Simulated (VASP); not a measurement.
Mg2ZnO3, 12 atoms in the cell. The structure is orthorhombic, space group Immm (No. 71). The conventional cell has a = 3.030 Å, b = 4.277 Å, c = 9.074 Å, α = 90.00°, β = 90.00°, γ = 90.00°. Mg (site symmetry mm2) has 6 O at 2.12 to 2.14 Å within 2.8 Å. Within 2.8 Å of Zn (site symmetry mmm) lie 6 O at 2.14 to 2.17 Å. Within 2.8 Å of O (site symmetry mmm) lie 4 Mg at 2.13 Å and 2 Zn at 2.14 Å. O (site symmetry mm2) has 4 Mg at 2.12 to 2.14 Å and 2 Zn at 2.17 Å within 2.8 Å. 

| Property | Result |
| --- | --- |
| Program | VASP 6.6.1 |
| Task | single point |
| Functional | PBE |
| Potentials or basis | VASP PAW PBE potentials, release 64 (Mg, Zn, O) |
| Cutoff | 600 eV |
| k mesh | 4 × 4 × 4 |
| Occupations | gaussian, width 0.1 eV |
| Spin | no spin polarisation |
| Dipole correction | no |
| Further INCAR settings | ALGO = Normal; EDIFF = 1e-06; NBANDS = 46 |

Potentials or basis: VASP PAW PBE potentials, release 64 (Mg, Zn, O).

The run is started by

```console
$ cat potpaw_PBE.64/Mg/POTCAR potpaw_PBE.64/Zn/POTCAR potpaw_PBE.64/O/POTCAR > POTCAR
$ mpirun -np 1 vasp_std > vasp.out
```

Hardware: 1 thread of Oxide Virtual Turin-like Processor, on a shared host.

How long does it take, and how much memory?

Run time: 3.3 min on 1 thread of Oxide Virtual Turin-like Processor (shared host), peak memory 0.3 GiB. Counts: scf iterations 15, k points 24.
